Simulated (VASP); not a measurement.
**Si11N16 (a cell with a defect): single point with PBE**

Si11N16 (a cell with a defect):

```
Si N
1.0
     7.66392    0.00000    0.00000
    -3.83196    6.63715    0.00000
     0.00000    0.00000    5.85255
Si N
11 16
Direct
  0.23175 0.82721 0.36361
  0.42631 0.20220 0.62689
  0.82419 0.58445 0.12783
  0.16196 0.42072 0.37803
  0.59761 0.76411 0.37396
  0.76906 0.16984 0.12570
  0.23175 0.82676 0.88927
  0.83087 0.59343 0.62714
  0.16040 0.42019 0.86629
  0.59835 0.76431 0.87526
  0.76743 0.16620 0.62571
  0.33838 0.66928 0.37284
  0.68996 0.33434 0.13063
  0.97084 0.67072 0.37863
  0.29889 0.96708 0.12634
  0.66540 0.68914 0.12472
  0.30250 0.31542 0.50528
  0.04578 0.31403 0.12221
  0.70968 0.02498 0.37657
  0.33882 0.66854 0.87562
  0.67191 0.32994 0.63456
  0.97093 0.66858 0.87584
  0.30104 0.95408 0.62672
  0.67027 0.69342 0.62470
  0.29593 0.31062 0.73865
  0.01408 0.35480 0.62105
  0.71084 0.02508 0.87424
```

```json
{
  "Program": "VASP 6.6.1",
  "Task": "single point",
  "Functional": "PBE",
  "Potentials or basis": "VASP PAW PBE potentials, release 64 (Si, N)",
  "Cutoff": "520 eV",
  "k mesh": "1 × 1 × 1, shifted",
  "Occupations": "fermi-dirac, width 0.01 eV",
  "Spin": "no spin polarisation",
  "Dipole correction": "no",
  "Further INCAR settings": "ALGO = Normal; EDIFF = 1e-06; NBANDS = 81"
}
```

```yaml
Pressure: 5.9 GPa
Largest_force: 0.362 eV/Å
Band_gap_on_the_k_mesh: 0.02 eV
```

Forces on the atoms (eV/Å):
```
Si   0.004  0.023  0.003
Si  -0.138  0.001 -0.057
Si  -0.042  0.006 -0.126
Si   0.100 -0.042 -0.015
Si   0.016 -0.076  0.053
Si   0.071 -0.023 -0.024
Si   0.035 -0.037  0.027
Si  -0.041 -0.100  0.046
Si   0.099  0.072 -0.082
Si  -0.054 -0.110 -0.010
Si   0.108  0.072 -0.062
N   -0.032 -0.064  0.029
N   -0.007  0.044  0.053
N    0.078 -0.008 -0.169
N    0.011  0.056 -0.039
N    0.040  0.009  0.061
N   -0.102 -0.073 -0.201
N   -0.125 -0.063  0.130
N    0.008  0.071  0.043
N   -0.084 -0.061 -0.007
N    0.144  0.157 -0.160
N    0.076  0.075  0.131
N    0.016 -0.078 -0.077
N    0.004  0.022  0.025
N   -0.010  0.142  0.333
N   -0.154 -0.091  0.095
N   -0.024  0.078  0.001
```

Stress tensor (GPa, compression positive):
```
10.18 -0.60  0.18
-0.60  8.00 -0.08
 0.18 -0.08 -0.45
```

Levels at points of the mesh, in eV from the valence-band top:
```
           k point  band 59  band 60  band 61  band 62  band 63  band 64  band 65  band 66
(0.25, 0.25, 0.25)    -0.90    -0.45    -0.15    -0.05     0.07     4.84     4.94     5.00
```

It took 8.4 min on 1 thread of Intel(R) Xeon(R) Processor (Emerald Rapids), with other jobs on the host, peak memory 0.46 GiB.
